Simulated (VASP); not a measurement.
## Sn: single point with PBEsol

The system is Sn.

```
CELL_PARAMETERS angstrom
4.32981 0.00000 0.00000
-2.16491 3.74973 0.00000
0.00000 0.00000 6.55990
ATOMIC_POSITIONS crystal
Sn 0.00000 0.00000 0.50000
```

* Program: VASP 6.6.1
* Task: single point
* Functional: PBEsol
* Potentials or basis: VASP PAW PBE potentials, release 64 (Sn_d)
* Cutoff: 500 eV
* k mesh: 6 × 6 × 4
* Occupations: fermi-dirac, width 0.1 eV
* Spin: no spin polarisation

The pressure is -3.2 GPa and the band gap on the k mesh is zero (band 7 reaches -0.83 eV, above the bottom of band 8 at -1.39 eV).

Stress tensor (GPa, compression positive):
```
-4.64  0.00  0.00
 0.00 -4.64  0.00
 0.00  0.00 -0.19
```

Levels at points of the mesh, in eV from the Fermi level:
```
           k point  band 3  band 4  band 5  band 6  band 7  band 8  band 9  band 10  band 11  band 12
(0.00, 0.00, 0.00)  -21.91  -21.83  -21.83   -7.22   -0.31    2.64    2.64     2.97     6.14     8.41
(0.50, 0.00, 0.00)  -21.91  -21.83  -21.82   -6.32   -1.29    0.75    1.63     4.96     5.18     5.90
(0.00, 0.00, 0.50)  -21.91  -21.83  -21.83   -7.21   -0.71    2.65    2.65     5.10     5.56     6.89
(0.50, 0.00, 0.50)  -21.91  -21.83  -21.82   -6.31   -1.25    0.51    1.65     4.05     5.39     7.05
```

Wall time 34 s on 1 thread of Intel Xeon 8259CL, on a shared host, peak memory 0.2 GiB.

Caveat: the PAW data sets were made with another functional, which shifts forces and pressure a little; spin-orbit coupling is left out, which moves the levels of the heavy elements.
